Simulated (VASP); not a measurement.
# Si5H32C3 in VASP: further runs

Si5H32C3 is run at these levels: PBE+D3(BJ); tasks: single point.

Everything below comes from runs of VASP 6.6.1. Logs are shortened: lines on timing, memory, paths and dates and some standing lists are left out, and cuts for length are marked.

## 1. The cell of the first run

The cell holds an amorphous packing of atoms, 40 atoms: a = 8.614 Å, b = 8.614 Å, c = 8.614 Å, α = 90.00°, β = 90.00°, γ = 90.00°.

## 2. Single point, PBE+D3(BJ)

INCAR reads:

```
SYSTEM = Si5H32C3
PREC = Accurate ; ENCUT = 520
EDIFF = 1E-6 ; ISMEAR = -1
SIGMA = 0.02 ; LREAL = Auto
LASPH = .True. ; NELM = 120
ALGO = Normal ; ISIF = 2
LWAVE = .False. ; LCHARG = .True.
GGA = PE ; IVDW = 12
LELF = .True. ; LVHAR = .True.
NELECT = 73.0 ; NBANDS = 58
GGA_COMPAT = .False.
```

KPOINTS reads:

```
regular mesh
0
Gamma
  1 1 1
  0 0 0
```

POSCAR reads:

```
Si5H32C3
1.0
    8.6144610000      0.0000000000      0.0000000000
    0.0000000000      8.6144610000      0.0000000000
    0.0000000000      0.0000000000      8.6144610000
C H Si
3 32 5
Direct
    0.4211755094     -0.0568694896     -0.0406177473
    0.8439413679      0.7849011099      0.7119075703
    0.6903740118      0.3018528960     -0.0263858644
    0.4781494745     -0.1666848338     -0.0576820767
    0.2948414300     -0.0908124141     -0.0386443214
    0.4343278123      0.0122468486     -0.1496088960
    0.4605975928      0.0112369189      0.0588545238
    0.8331571761      0.8704781413      0.8067829200
    0.9426358770      0.7047800205      0.7535352473
    0.8660205206      0.8624915709      0.6093590766
    0.7374460224      0.7167714846      0.6921849202
    0.7107002980      0.2444262038      0.0834178714
    0.6151864870      0.4051791517     -0.0231239076
    0.6177983742      0.2167982419     -0.0880612263
    0.7970318747      0.3148775066     -0.0998669563
    0.5282744910      0.3132755491      0.5862119522
    0.6433832598      0.0622093477      0.6260403292
    0.5420420384      0.1811140593      0.3278208584
    0.7930385894      0.2001750313      0.4480605345
    0.9601529335      0.7462219633      0.1018984241
    0.8487936738      0.6542022768      0.3515948357
    0.6839429652      0.6432207424      0.0953164684
    0.9226462340      0.4831410810      0.1326490421
    0.3110351303      0.6717425501      0.2145462148
    0.4868905901      0.7838447466      0.4114825060
    0.3617521746      0.5156677823      0.4679340936
    0.5638309814      0.5388845570      0.2555006053
    0.2881317821      0.1835402122      0.2747008780
    0.0952003846      0.0948985665      0.0527949456
    0.1339143563     -0.0576472515      0.3530226673
    0.0275583115      0.1798139199      0.3842260125
    0.1920143350      0.5034209337      0.7279735784
    0.1965299976      0.3961942599      1.0840028181
    0.3728149678      0.3236418390      0.8320775960
    0.3724667161      0.5558792361      0.9489508398
    0.6243106794      0.1879978329      0.4938207974
    0.8402382923      0.6377299752      0.1760644108
    0.4295799818      0.6257617279      0.3523493809
    0.1319409305      0.0993561872      0.2644506720
    0.2558720737      0.4357788607      0.8887961766
```

Potentials or basis: VASP PAW PBE potentials, release 64 (C, H, Si).

Command:

```sh
$ cat potpaw_PBE.64/C/POTCAR potpaw_PBE.64/H/POTCAR potpaw_PBE.64/Si/POTCAR > POTCAR
$ mpirun -np 1 vasp_gam > vasp.out
```

OUTCAR:

```text
SYSTEM = Si5H32C3
   PREC = Accurate
   ENCUT = 520
   EDIFF = 1E-6
   ISMEAR = -1
   LREAL = Auto
   LASPH = .True.
   NELM = 120
   ISIF = 2
   GGA = PE
   IVDW = 12
   NELECT = 73.0
 IVDW          = 12

 ion  position               nearest neighbor table
   1  0.421  0.943  0.959-   4 1.08   7 1.09   6 1.12   5 1.13
   2  0.844  0.785  0.712-  11 1.10   8 1.10  10 1.12   9 1.15
   3  0.690  0.302  0.974-  12 1.08  14 1.10  13 1.10  15 1.12
   4  0.478  0.833  0.942-   1 1.08
   5  0.295  0.909  0.961-   1 1.13
   6  0.434  0.012  0.850-   1 1.12
   7  0.461  0.011  0.059-   1 1.09
   8  0.833  0.870  0.807-   2 1.10
   9  0.943  0.705  0.754-   2 1.15
[... 24 lines left out ...]
  34  0.373  0.324  0.832-  40 1.48
  35  0.372  0.556  0.949-  40 1.53
  36  0.624  0.188  0.494-  19 1.51  16 1.58  17 1.58  18 1.60
  37  0.840  0.638  0.176-  22 1.52  21 1.52  20 1.53  23 1.55
  38  0.430  0.626  0.352-  26 1.49  25 1.54  27 1.61  24 1.62
  39  0.132  0.099  0.264-  28 1.53  31 1.53  30 1.55  29 1.85
  40  0.256  0.436  0.889-  34 1.48  35 1.53  32 1.60  33 1.79

  LATTYP: Found a simple cubic cell.
 ALAT       =     8.6144610000

  Lattice vectors:

 A1 = (   8.6144610000,   0.0000000000,   0.0000000000)
 A2 = (   0.0000000000,   8.6144610000,   0.0000000000)
 A3 = (   0.0000000000,   0.0000000000,   8.6144610000)

Analysis of symmetry for initial positions (statically):
=====================================================================
 Subroutine PRICEL returns:
 Original cell was already a primitive cell.

 Routine SETGRP: Setting up the symmetry group for a
 simple cubic supercell.

 Subroutine GETGRP returns: Found  1 space group operations
 (whereof  1 operations were pure point group operations)
 out of a pool of 48 trial point group operations.

The static configuration has the point symmetry C_1 .

Analysis of symmetry for dynamics (positions and initial velocities):
=====================================================================
 Subroutine PRICEL returns:
 Original cell was already a primitive cell.

 Routine SETGRP: Setting up the symmetry group for a
 simple cubic supercell.

 Subroutine GETGRP returns: Found  1 space group operations
 (whereof  1 operations were pure point group operations)
 out of a pool of 48 trial point group operations.

[... 152 lines left out ...]
   EDIFF  = 0.1E-05   stopping-criterion for ELM
   LREAL  =      T    real-space projection
   EDIFFG = 0.1E-04   stopping-criterion for IOM
   NSW    =      0    number of steps for IOM
   IBRION =     -1    ionic relax: 0-MD 1-quasi-New 2-CG
   NFREE  =      0    steps in history (QN), initial steepest desc. (CG)
   ISIF   =      2    stress and relaxation
   ISYM   =      2    0-nonsym 1-usesym 2-fastsym
   POTIM  = 0.5000    time-step for ionic-motion
   TEBEG  =    0.0;   TEEND  =   0.0 temperature during run
   PSTRESS=    0.0 pullay stress
   NELECT =      73.0000    total number of electrons
   NUPDOWN=      -1.0000    fix difference up-down
   EMIN   =  10.00;   EMAX   =-10.00  energy-range for DOS
   EFERMI =   0.00;   METHOD = LEGACY
   ISMEAR =    -1;   SIGMA  =   0.02  broadening in eV -4-tet -1-fermi 0-gaus
   EFERMI_NEDOS =   21; number of points for ismear=-14 and -15
   IALGO  =     38    algorithm
   IMIX   =      4    mixing-type and parameters
     AMIX     =   0.40;   BMIX     =  1.00
     AMIX_MAG =   1.60;   BMIX_MAG =  1.00
  volume/ion in A,a.u.               =      15.98       107.85
  Fermi-wavevector in a.u.,A,eV,Ry     =   0.794245  1.500905  8.582891  0.630825
  Thomas-Fermi vector in A             =   1.900339
   LORBIT       =      0    0 simple, 1 ext, 2 COOP (PROOUT), +10 PAW based schemes
   GGA     = PE    functional components
   LHFCALC =     F    Hartree Fock is set to
   AEXX    =    0.0000 exact exchange contribution
   IVDW    =    12    specifies the selected vdW correction
   LEPSILON=     F    determine dielectric tensor
   LRPA    =     F    only Hartree local field effects (RPA)
 non-spin polarized calculation
  energy-cutoff  :      520.00
  volume of cell :      639.27
 maximum number of plane-waves:      8539
   NGX = 33   NGY = 33   NGZ = 33

 number of electron      73.0000002 magnetization

 Free energy of the ion-electron system (eV)
  ---------------------------------------------------
  ext. energy  EPLUGINS =         0.00000000
  ---------------------------------------------------
  free energy    TOTEN  =      -155.60146762 eV

  energy without entropy =     -155.57373933  energy(sigma->0) =     -155.58760347

 E-fermi :   1.0697     XC(G=0):  -6.6334

 val. band max:        0.6755582360   @ k =   0.0000   0.0000   0.0000
 cond. band min:       1.0697043981   @ k =   0.0000   0.0000   0.0000
 fundamental gap:      0.3941461621
 Fermi energy:         1.0697040367

 k-point     1 :       0.0000    0.0000    0.0000
  band No.  band energies     occupation
      1     -15.6165      2.00000
      2     -15.3530      2.00000
      3     -15.2479      2.00000
      4     -11.0566      2.00000
      5     -10.4684      2.00000
      6     -10.2091      2.00000
[... 40 lines left out ...]
     47       2.5843      0.00000
     48       2.7165      0.00000
 [bands above 48 left out]

------------------------ aborting loop because EDIFF is reached ----------------------------------------

 Edisp (eV)   -1.48751

 E8    (eV) :    -0.3961

  FORCE on cell =-STRESS in cart. coord.  units (eV):
  Direction    XX          YY          ZZ          XY          YZ          ZX
  --------------------------------------------------------------------------------------
  -------------------------------------------------------------------------------------
  Total      21.64737    20.49779    20.95442    -2.35317     1.69105    -2.86252
  in kB      54.25396    51.37281    52.51725    -5.89765     4.23822    -7.17422
  external pressure =       52.71 kB  Pullay stress =        0.00 kB

 VOLUME and BASIS-vectors are now :
 -----------------------------------------------------------------------------
  energy-cutoff  :      520.00
  volume of cell :      639.27
      direct lattice vectors                 reciprocal lattice vectors
     8.614461000  0.000000000  0.000000000     0.116083873  0.000000000  0.000000000
     0.000000000  8.614461000  0.000000000     0.000000000  0.116083873  0.000000000
     0.000000000  0.000000000  8.614461000     0.000000000  0.000000000  0.116083873

 POSITION                                       TOTAL-FORCE (eV/Angst)
 -----------------------------------------------------------------------------------
      3.62820      8.12456      8.26456        -1.490697      0.257876     -1.213887
      7.27010      6.76150      6.13270         0.980824      0.189985      0.365390
      5.94720      2.60030      8.38716        -0.414910     -0.481506     -1.436664
      4.11900      7.17856      8.11756         0.773895     -0.271770      0.240091
      2.53990      7.83216      8.28156         0.704507      0.581512      0.316618
      3.74150      0.10550      7.32566        -0.016205     -0.284388      0.498800
[... 32 lines left out ...]
      1.13660      0.85590      2.27810        -0.765610      0.439807     -0.151103
      2.20420      3.75400      7.65650        -1.653158      0.462657      0.604920
 -----------------------------------------------------------------------------------
    total drift:                               -0.008671      0.021372      0.015001

  FREE ENERGIE OF THE ION-ELECTRON SYSTEM (eV)
  ---------------------------------------------------
  free  energy   TOTEN  =      -157.0889744114 eV

  energy  without entropy=     -157.0612461151  energy(sigma->0) =     -157.07511026
```

OSZICAR:

```text
N       E                     dE             d eps       ncg     rms          rms(c)
DAV:   1     0.355987385186E+03    0.35599E+03   -0.28894E+04   116   0.101E+03
DAV:   2    -0.114478391617E+03   -0.47047E+03   -0.45067E+03   150   0.193E+02
DAV:   3    -0.172373512257E+03   -0.57895E+02   -0.57195E+02   152   0.719E+01
DAV:   4    -0.174596643106E+03   -0.22231E+01   -0.22008E+01   144   0.154E+01
DAV:   5    -0.174693916277E+03   -0.97273E-01   -0.97102E-01   168   0.289E+00    0.230E+01
DAV:   6    -0.157735476721E+03    0.16958E+02   -0.43374E+01   128   0.144E+01    0.109E+01
DAV:   7    -0.155884389718E+03    0.18511E+01   -0.65861E+00   152   0.707E+00    0.521E+00
DAV:   8    -0.155590309398E+03    0.29408E+00   -0.83946E-01   144   0.275E+00    0.141E+00
DAV:   9    -0.155594580622E+03   -0.42712E-02   -0.10003E-01   136   0.106E+00    0.527E-01
DAV:  10    -0.155598947357E+03   -0.43667E-02   -0.10548E-02   144   0.333E-01    0.220E-01
DAV:  11    -0.155601209703E+03   -0.22623E-02   -0.39989E-03   136   0.199E-01    0.722E-02
DAV:  12    -0.155601397336E+03   -0.18763E-03   -0.58461E-04   152   0.823E-02    0.398E-02
DAV:  13    -0.155601460940E+03   -0.63605E-04   -0.21525E-04   136   0.469E-02    0.127E-02
DAV:  14    -0.155601466320E+03   -0.53795E-05   -0.21266E-05   152   0.151E-02    0.708E-03
DAV:  15    -0.155601467361E+03   -0.10410E-05   -0.36086E-06   128   0.630E-03    0.234E-03
DAV:  16    -0.155601467623E+03   -0.26193E-06   -0.72313E-07    96   0.286E-03
   1 F= -.15708897E+03 E0= -.15707511E+03  d E =-.277283E-01
```

It took 49 s on 1 thread of Intel Xeon 6975P-C (Granite Rapids), shared host; peak memory 0.52 GiB.

Results:

```yaml
Free_energy: -157.0890 eV
Largest_force: 1.940 eV/Å
Dispersion_energy_per_atom: -0.037 eV
```

Forces on the atoms (eV/Å):
```
C   -1.491  0.258 -1.214
C    0.981  0.190  0.365
C   -0.415 -0.482 -1.437
H    0.774 -0.272  0.240
H    0.705  0.582  0.317
H   -0.016 -0.284  0.499
H    0.028 -0.282  0.185
H   -0.492 -0.176  0.139
H   -0.802  0.723 -0.896
H    0.256 -0.837  0.178
H    0.111  0.168  0.195
H    0.339  0.202  0.855
H    0.445  0.048  0.293
H    0.189  0.067 -0.225
H   -0.556  0.083  0.602
H    0.044 -0.317 -0.280
H    0.138  0.464  0.135
H    0.476  0.585  0.181
H   -0.105 -0.302 -0.041
H    0.021 -0.233  0.164
H   -0.613  0.043 -0.088
H    0.395 -0.102  0.243
H   -0.081  0.111 -0.119
H    0.408 -0.039  0.716
H   -0.468 -0.451  0.034
H    0.175 -0.038 -0.071
H   -0.562  0.080  0.422
H   -0.132 -0.500  0.073
H    0.234 -0.082  0.156
H    0.231 -0.139 -0.263
H    0.467  0.212 -0.076
H    0.633  0.217 -0.351
H    0.251 -0.212  0.383
H    0.432 -0.523 -0.276
H   -0.092  0.046 -0.255
Si  -0.493 -0.375 -0.046
Si   0.654  0.043 -0.140
Si   0.353  0.622 -1.051
Si  -0.766  0.440 -0.151
Si  -1.653  0.463  0.605
```

Caveat: the k points lie up to 0.73 Å⁻¹ apart; the cell carries a net charge on a neutralising background, which shifts energy and pressure; the cell is charged against a uniform background, so pressure and absolute levels hang on convention.

[end of part 1 of 2]
